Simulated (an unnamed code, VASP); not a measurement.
**One calculation of AlP, two programs**

INCAR

```
SYSTEM = AlP
PREC = Accurate
ENCUT = 500
EDIFF = 1E-7
ISMEAR = 0
SIGMA = 0.02
LREAL = .FALSE.
LASPH = .TRUE.
NELM = 120
ALGO = Normal
ISIF = 3
LWAVE = .FALSE.
LCHARG = .FALSE.
GGA = CA
IBRION = 2
NSW = 100
EDIFFG = -0.002
GGA_COMPAT = .FALSE.
NELMIN = 4
```

Contents of KPOINTS:

```
Automatic mesh
0
G
  12 12 12
  0 0 0
```

File POSCAR:

```
AlP
1.0
    0.0000000000      2.7364837100      2.7364837100
    2.7364837100      0.0000000000      2.7364837100
    2.7364837100      2.7364837100      0.0000000000
Al P
1 1
Direct
    0.0000000000      0.0000000000      0.0000000000
    0.2500000000      0.2500000000      0.2500000000
```

Input for the unnamed code:

```yaml
crystal:
  lattice:
    - [0.0, 2.73648371, 2.73648371]
    - [2.73648371, 0.0, 2.73648371]
    - [2.73648371, 2.73648371, 0.0]
  atoms:
    - { symbol: Al, position: [0.0, 0.0, 0.0] }
    - { symbol: P, position: [0.25, 0.25, 0.25] }
basis:
  ecutwfc: 420
kpoints:
  mp_grid: { grid: [12, 12, 12] }
hamiltonian:
  xc: lda
  pseudopotentials: { kind: paw, paw: { folder: soft_1 } }
scf:
  occupations: { method: gaussian, width: 0.02 }
output:
  forces: true
  stress: true
  eigenvalues: true
  write_density: true
  write_potential: true
  elf: true
  volumetric_format: npy
relax:
  adjacent_minimum: "off"
  f_tol: 0.002
  max_steps: 80
  cell: { stress_tol: 0.02 }
```

Alike in both runs: task relaxation of cell and atoms; functional LDA; k mesh 12 × 12 × 12; occupations gaussian, width 0.02 eV; no spin polarisation.

|  | VASP | unnamed code |
| --- | --- | --- |
| version | VASP 6.6.1 | unnamed code |
| potentials or method | VASP PAW LDA potentials, release 64 (Al, P), cutoff 500 eV | scalar-relativistic, plane waves, PAW |
| valence electrons in the cell | 8 | 8 |

|  | VASP | unnamed code | unnamed code less VASP |
| --- | --- | --- | --- |
| gap on the k mesh at the Fermi level, each at its own relaxed structure (eV) | 1.42 | 1.42 | +0.003 |
| relaxed volume (Å³/atom) | 20.07 | 20.05 | -0.015 |
| relaxed cell length with the largest relative difference (Å) | 3.843 | 3.842 | -0.0009 |

LDA's correlation is that of Perdew and Zunger in VASP and of Perdew and Wang (1992) in the unnamed code.

Run times:

- unnamed code: 6.9 s of wall time on 2 threads of an AMD EPYC 7R43 (Zen 3), started by `dft run input.yaml --threads 2 --pin off --max-ram 5120MiB --backend cpu --events-out ev --progress --plain --runs-dir out`.

Each run was timed once on a shared host, so it is rough. The unnamed code's time covers its whole relaxation, of 4 steps. The unnamed code was a development build.
